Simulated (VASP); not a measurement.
Runs of VASP 6.6.1 on Mg2Si. Symmetry: Fm-3m, No. 225, cubic system. The conventional cell has a = 6.338 Å, b = 6.338 Å, c = 6.338 Å, α = 90.00°, β = 90.00°, γ = 90.00°. Si (site symmetry m-3m) has 8 Mg at 2.74 Å within 3.6 Å. Within 3.6 Å of Mg (site symmetry -43m) lie 4 Si at 2.74 Å and 6 Mg at 3.17 Å. 

```csv
level,k mesh,cutoff (eV),smearing,grid for exact exchange (PRECFOCK),share of exact exchange,screening parameter,gap on the mesh (eV),pressure (GPa)
PBEsol,6 × 6 × 6,600,gaussian 0.01 eV,-,-,-,0.11,-0.4
PBE,6 × 6 × 6,600,gaussian 0.01 eV,-,-,-,0.19,0.6
PBE-based screened hybrid with 35 % exact exchange,4 × 4 × 4,520,gaussian 0.01 eV,Normal,0.35,0.2078 1/Å,0.74,(a)
PBE,6 × 6 × 6,600,methfessel-paxton 0.05 eV,-,-,-,0.19,0.6
```

Alike in all rows: task single point; potentials or basis VASP PAW PBE potentials, release 64 (Si, Mg); no spin polarisation; cell as given.

Problem. Estimate the missing entries.

Solution. (a) -0.5.

Caveats: some runs use coarse meshes; the structure was generated, so it needn't be the stable form of Mg2Si; semilocal functionals underestimate gaps, and a narrow one can read as zero (at least some runs); the PAW data sets were made with another functional, which shifts forces and pressure a little (at least some runs).

A k mesh can miss the band edges.

Cost: 4 timed runs behind this (inputs of 3 atoms) took 15 s to 4.9 min of wall time each, on one MPI rank of AMD EPYC 7R13 (Zen 3). For example: PBEsol single point, 15 s; PBE single point (2 runs), 16 to 17 s each. Launch command: `mpirun -np 1 vasp_std > vasp.out`. This isn't a like-for-like benchmark. The hosts were shared, so the times are rough.
